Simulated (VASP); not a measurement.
# Si5Mo2 (I4/mmm) in VASP: relaxation of cell and atoms with PBE

Aim: the relaxation of cell and atoms of Si5Mo2 with PBE.

Everything below comes from runs of VASP 6.6.1. Logs are shortened: lines on timing, memory, paths and dates and some standing lists are left out, and cuts for length are marked.

## 1. The cell of the first run

Symmetry: I4/mmm, No. 139, tetragonal system. The conventional cell has a = 6.240 Å, b = 6.240 Å, c = 5.409 Å, α = 90.00°, β = 90.00°, γ = 90.00°. Si (site symmetry m2m) has 7 Si at 2.49 to 3.23 Å and 4 Mo at 2.63 Å within 3.3 Å. Within 3.5 Å of Si (site symmetry 4/mmm) lie 12 Si at 2.65 to 3.23 Å and 8 Mo at 3.40 Å. Mo (site symmetry -4m2) has 12 Si at 2.63 to 3.40 Å and 2 Mo at 2.70 Å within 3.5 Å.

The cell was generated, and may not be a known phase.

## 2. Relaxation of cell and atoms, PBE

INCAR

```
  PREC = Accurate
  ENCUT = 500
  EDIFF = 1E-7
  ISMEAR = 0
  SIGMA = 0.1
  LREAL = False
  LASPH = True
  NELM = 120
  ALGO = Normal
  ISIF = 3
  LWAVE = False
  LCHARG = False
  GGA = PE
  IBRION = 2
  NSW = 100
  EDIFFG = -0.01
  GGA_COMPAT = False
  NELMIN = 4
```

KPOINTS

```
regular mesh
0
Gamma
  8 8 8
```

POSCAR

```
Si5Mo2
1.0
   -3.1202417114      3.1202417114      2.7047068693
    3.1202417114     -3.1202417114      2.7047068693
    3.1202417114      3.1202417114     -2.7047068693
Si Mo
5 2
Direct
    0.6993507859      0.3006492141      0.0000000000
    0.3006492141      0.6993507859      0.0000000000
    0.6993507859      0.6993507859      0.3987015717
    0.3006492141      0.3006492141      0.6012984283
    0.0000000000      0.0000000000      0.0000000000
    0.2500000000      0.7500000000      0.5000000000
    0.7500000000      0.2500000000      0.5000000000
```

Potentials or basis: VASP PAW PBE potentials, release 64 (Si, Mo_sv).

The run is started by

```console
> cat potpaw_PBE.64/Si/POTCAR potpaw_PBE.64/Mo_sv/POTCAR > POTCAR
> mpirun -np 1 vasp_std > vasp.out
```

OUTCAR:

```text
PREC = Accurate
   ENCUT = 500
   EDIFF = 1E-7
   ISMEAR = 0
   LREAL = False
   LASPH = True
   NELM = 120
   ISIF = 3
   GGA = PE
   IBRION = 2
   NSW = 100
   EDIFFG = -0.01
   NELMIN = 4

 ion  position               nearest neighbor table
   1  0.699  0.301  0.000-   3 2.49   4 2.49   6 2.63   7 2.63   7 2.63   6 2.63   5 2.65   2 2.85
                             2 2.85
   2  0.301  0.699  0.000-   3 2.49   4 2.49   7 2.63   6 2.63   6 2.63   7 2.63   5 2.65   1 2.85
                             1 2.85
   3  0.699  0.699  0.399-   1 2.49   2 2.49   6 2.63   7 2.63   6 2.63   7 2.63   5 2.65   4 2.85
                             4 2.85
   4  0.301  0.301  0.601-   1 2.49   2 2.49   6 2.63   7 2.63   6 2.63   7 2.63   5 2.65   3 2.85
                             3 2.85
   5  0.000  0.000  0.000-   1 2.65   2 2.65   4 2.65   3 2.65
   6  0.250  0.750  0.500-   4 2.63   3 2.63   2 2.63   2 2.63   1 2.63   1 2.63   4 2.63   3 2.63
                             7 2.70   7 2.70
   7  0.750  0.250  0.500-   4 2.63   3 2.63   1 2.63   1 2.63   2 2.63   2 2.63   4 2.63   3 2.63
                             6 2.70   6 2.70

  LATTYP: Found a body centered tetragonal cell.
 ALAT       =     6.2404834228
 C/A-ratio  =     0.8668260729

  Lattice vectors:

 A1 = (  -3.1202417114,   3.1202417114,   2.7047068693)
 A2 = (   3.1202417114,  -3.1202417114,   2.7047068693)
 A3 = (   3.1202417114,   3.1202417114,  -2.7047068693)

Analysis of symmetry for initial positions (statically):
=====================================================================
 Subroutine PRICEL returns:
 Original cell was already a primitive cell.

 Routine SETGRP: Setting up the symmetry group for a
 body centered tetragonal supercell.

 Subroutine GETGRP returns: Found 16 space group operations
 (whereof 16 operations were pure point group operations)
 out of a pool of 16 trial point group operations.

The static configuration has the point symmetry D_4h.

Analysis of symmetry for dynamics (positions and initial velocities):
=====================================================================
 Subroutine PRICEL returns:
 Original cell was already a primitive cell.

 Routine SETGRP: Setting up the symmetry group for a
 body centered tetragonal supercell.

 Subroutine GETGRP returns: Found 16 space group operations
 (whereof 16 operations were pure point group operations)
 out of a pool of 16 trial point group operations.

The dynamic configuration has the point symmetry D_4h.

 Subroutine INISYM returns: Found 16 space group operations
 (whereof 16 operations are pure point group operations),
 and found     1 'primitive' translations

----------------------------------------------------------------------------------------

                                     Primitive cell

  volume of cell :     105.3311

  direct lattice vectors                    reciprocal lattice vectors
    -3.120241711  3.120241711  2.704706869     0.000000000  0.160243996  0.184862916
     3.120241711 -3.120241711  2.704706869     0.160243996  0.000000000  0.184862916
     3.120241711  3.120241711 -2.704706869     0.160243996  0.160243996  0.000000000

  length of vectors
     5.175640629  5.175640629  5.175640629     0.244647575  0.244647575  0.226619232

  position of ions in fractional coordinates (direct lattice)
     0.699350786  0.300649214  0.000000000
     0.300649214  0.699350786  0.000000000
     0.699350786  0.699350786  0.398701572
     0.300649214  0.300649214  0.601298428
     0.000000000  0.000000000  0.000000000
     0.250000000  0.750000000  0.500000000
     0.750000000  0.250000000  0.500000000

  ion indices of the primitive-cell ions
   primitive index   ion index
                 1           1
                 2           2
                 3           3
                 4           4
                 5           5
                 6           6
                 7           7

----------------------------------------------------------------------------------------

 KPOINTS: regular mesh

Automatic generation of k-mesh.
 Grid dimensions read from file:
 generate k-points for:    8    8    8

 Generating k-lattice:

  Cartesian coordinates                     Fractional coordinates (reciprocal lattice)
     0.000000000  0.020030499  0.023107865     0.125000000  0.000000000 -0.000000000
     0.020030499  0.000000000  0.023107865     0.000000000  0.125000000 -0.000000000
     0.020030499  0.020030499  0.000000000     0.000000000  0.000000000  0.125000000

  Length of vectors
     0.030580947  0.030580947  0.028327404

  Shift w.r.t. Gamma in fractional coordinates (k-lattice)
     0.000000000  0.000000000  0.000000000

 Subroutine IBZKPT returns following result:
 ===========================================

 Found     59 irreducible k-points:

 Following reciprocal coordinates:
            Coordinates               Weight
  0.000000  0.000000  0.000000      1.000000
  0.125000  0.000000  0.000000      8.000000
  0.250000  0.000000  0.000000      8.000000
  0.375000 -0.000000  0.000000      8.000000
  0.500000  0.000000  0.000000      4.000000
  0.125000  0.125000  0.000000      8.000000
[... 16 lines left out ...]
  0.250000  0.125000  0.125000     16.000000
  0.375000  0.125000  0.125000      8.000000
 [... further k-points ...]
   k-points           NKPTS =     59   k-points in BZ     NKDIM =     59   number of bands    NBANDS=     28
   number of dos      NEDOS =    301   number of ions     NIONS =      7
   total plane-waves  NPLWV =  64000
   dimension x,y,z NGX =    40 NGY =   40 NGZ =   40
   dimension x,y,z NGXF=    80 NGYF=   80 NGZF=   80
   ions per type =               5   2
   NGX,Y,Z   is equivalent  to a cutoff of  12.85, 12.85, 12.85 a.u.
   NGXF,Y,Z  is equivalent  to a cutoff of  25.70, 25.70, 25.70 a.u.
 SYSTEM =  unknown system
   PREC   = accura    normal or accurate (medium, high low for compatibility)
   ISTART =      0    job   : 0-new  1-cont  2-samecut
   ICHARG =      2    charge: 1-file 2-atom 10-const
   ISPIN  =      1    spin polarized calculation?
   LNONCOLLINEAR =      F non collinear calculations
   LSORBIT =      F    spin-orbit coupling
   LASPH  =      T    aspherical Exc in radial PAW
   ENCUT  =  500.0 eV  36.75 Ry    6.06 a.u.   9.44  9.44  9.44*2*pi/ulx,y,z
   NELM   =    120;   NELMIN=  4; NELMDL= -5     # of ELM steps
   EDIFF  = 0.1E-06   stopping-criterion for ELM
   LREAL  =      F    real-space projection
   EDIFFG = -.1E-01   stopping-criterion for IOM
   NSW    =    100    number of steps for IOM
   IBRION =      2    ionic relax: 0-MD 1-quasi-New 2-CG
   NFREE  =      1    steps in history (QN), initial steepest desc. (CG)
   ISIF   =      3    stress and relaxation
   ISYM   =      2    0-nonsym 1-usesym 2-fastsym
   POTIM  = 0.5000    time-step for ionic-motion
   TEBEG  =    0.0;   TEEND  =   0.0 temperature during run
   PSTRESS=    0.0 pullay stress
   NELECT =      48.0000    total number of electrons
   NUPDOWN=      -1.0000    fix difference up-down
   EMIN   =  10.00;   EMAX   =-10.00  energy-range for DOS
   EFERMI =   0.00;   METHOD = LEGACY
   ISMEAR =     0;   SIGMA  =   0.10  broadening in eV -4-tet -1-fermi 0-gaus
   EFERMI_NEDOS =   21; number of points for ismear=-14 and -15
   IALGO  =     38    algorithm
   IMIX   =      4    mixing-type and parameters
     AMIX     =   0.40;   BMIX     =  1.00
     AMIX_MAG =   1.60;   BMIX_MAG =  1.00
  volume/ion in A,a.u.               =      15.05       101.54
  Fermi-wavevector in a.u.,A,eV,Ry     =   1.259804  2.380685 21.593893  1.587106
  Thomas-Fermi vector in A             =   2.393346
   LORBIT       =      0    0 simple, 1 ext, 2 COOP (PROOUT), +10 PAW based schemes
   GGA     = PE    functional components
   LHFCALC =     F    Hartree Fock is set to
   AEXX    =    0.0000 exact exchange contribution
   IVDW    =     0    specifies the selected vdW correction
   LEPSILON=     F    determine dielectric tensor
   LRPA    =     F    only Hartree local field effects (RPA)
 conjugate gradient relaxation of ions
 non-spin polarized calculation
 Gauss-broadening in eV      SIGMA  =   0.10
  energy-cutoff  :      500.00
  volume of cell :      105.33
 maximum number of plane-waves:      2694
 NGX is ok and might be reduce to    40
   NGX = 19   NGY = 19   NGZ = 19

--------------------------------------- Ionic step        1  -------------------------------------------

 number of electron      48.0000000 magnetization

 Free energy of the ion-electron system (eV)
  ---------------------------------------------------
  ext. energy  EPLUGINS =         0.00000000
  ---------------------------------------------------
  free energy    TOTEN  =       -47.04589889 eV

  energy without entropy =      -47.02866554  energy(sigma->0) =      -47.03728221

------------------------ aborting loop because EDIFF is reached ----------------------------------------

  FORCE on cell =-STRESS in cart. coord.  units (eV):
  Direction    XX          YY          ZZ          XY          YZ          ZX
  --------------------------------------------------------------------------------------
  -------------------------------------------------------------------------------------
  Total        0.6492777      0.6492777     -1.2257696      0.0000000      0.0000000      0.0000000
  in kB        9.8760750      9.8760750    -18.6450165      0.0000000      0.0000000      0.0000000
  external PRESSURE =       0.3690445 kB  Pullay stress =       0.0000000 kB
[... 231 lines left out ...]
  energy  without entropy=      -47.0387929468  energy(sigma->0) =      -47.04750029

--------------------------------------- Ionic step        7  -------------------------------------------

 number of electron      48.0000003 magnetization

 Free energy of the ion-electron system (eV)
  ---------------------------------------------------
  ext. energy  EPLUGINS =         0.00000000
  ---------------------------------------------------
  free energy    TOTEN  =       -47.05626124 eV

  energy without entropy =      -47.03879796  energy(sigma->0) =      -47.04752960

 E-fermi :  10.7629     XC(G=0): -11.7130

 val. band max:       10.7615956570   @ k =  -0.2500  -0.3750   0.2500
 cond. band min:      10.7722715936   @ k =  -0.3750   0.5000   0.3750
 fundamental gap:      0.0106759365
 Fermi energy:        10.7629137747

 k-point     1 :       0.0000    0.0000    0.0000
  band No.  band energies     occupation
      1     -50.2554      2.00000
      2     -50.1088      2.00000
      3     -25.0117      2.00000
      4     -24.4041      2.00000
      5     -24.4041      2.00000
      6     -24.2581      2.00000
[... 733 lines left out ...]
     27      12.1508      0.00000
     28      12.2183      0.00000

 [... further k-points ...]

------------------------ aborting loop because EDIFF is reached ----------------------------------------

  FORCE on cell =-STRESS in cart. coord.  units (eV):
  Direction    XX          YY          ZZ          XY          YZ          ZX
  --------------------------------------------------------------------------------------
  -------------------------------------------------------------------------------------
  Total        0.0082664      0.0082664      0.0161916      0.0000000      0.0000000      0.0000000
  in kB        0.1257515      0.1257515      0.2463111      0.0000000      0.0000000      0.0000000
  external PRESSURE =       0.1659380 kB  Pullay stress =       0.0000000 kB
[... 22 lines left out ...]
  FREE ENERGIE OF THE ION-ELECTRON SYSTEM (eV)
  ---------------------------------------------------
  free  energy   TOTEN  =       -47.0562612437 eV

  energy  without entropy=      -47.0387979633  energy(sigma->0) =      -47.04752960

 reached required accuracy - stopping structural energy minimisation
```

Wall time 10 min (1 thread of Oxide Virtual Turin-like, shared host); peak memory 0.3 GiB.

Results:

```
Free energy               : -47.0563 eV
Energy gained by relaxing : 1.5 meV/atom
Ionic steps               : 7
Pressure after relaxing   : 0.0 GPa
Band gap on the k mesh    : zero (bands 24 and 25 overlap by 1.35 eV)
```

Forces in eV/Å, atoms in the order of the input:
```
Si  -0.002  0.002  0.000
Si   0.002 -0.002  0.000
Si   0.002  0.002  0.000
Si  -0.002 -0.002  0.000
Si   0.000  0.000  0.000
Mo   0.000  0.000  0.000
Mo   0.000  0.000  0.000
```

Step by step:
```csv
step,energy change (eV),largest force (eV/Å),pressure (GPa),volume (Å³)
1,0.0000,0.0317,0.04,105.33
2,-0.0099,0.0239,-0.07,105.38
3,-0.0102,0.0219,-0.08,105.39
4,-0.0102,0.0217,-0.09,105.39
5,-0.0103,0.0108,0.11,105.25
6,-0.0103,0.0130,0.07,105.28
7,-0.0104,0.0027,0.02,105.32
```

Final structure:
```
Si Mo
1.0
    -3.13687    3.13687    2.67585
     3.13687   -3.13687    2.67585
     3.13687    3.13687   -2.67585
Si Mo
5 2
Direct
  0.69981 0.30019 0.00000
  0.30019 0.69981 0.00000
  0.69981 0.69981 0.39961
  0.30019 0.30019 0.60039
  0.00000 0.00000 0.00000
  0.25000 0.75000 0.50000
  0.75000 0.25000 0.50000
```

Levels at points of the mesh, in eV from the Fermi level:
| k point | band 21 | band 22 | band 23 | band 24 | band 25 | band 26 | band 27 | band 28 |
| --- | --- | --- | --- | --- | --- | --- | --- | --- |
| (0.00, 0.00, 0.00) | -2.58 | -1.09 | -0.82 | -0.81 | 0.70 | 0.70 | 1.19 | 1.19 |
| (0.50, 0.00, 0.00) | -1.22 | -0.84 | -0.74 | -0.36 | 0.25 | 0.36 | 1.15 | 1.47 |
| (0.50, 0.50, 0.00) | -2.13 | -1.47 | -1.16 | -0.90 | 0.77 | 0.89 | 1.15 | 1.58 |
| (0.50, 0.50, 0.50) | -0.51 | -0.25 | 0.53 | 0.53 | 0.55 | 0.62 | 0.62 | 1.64 |
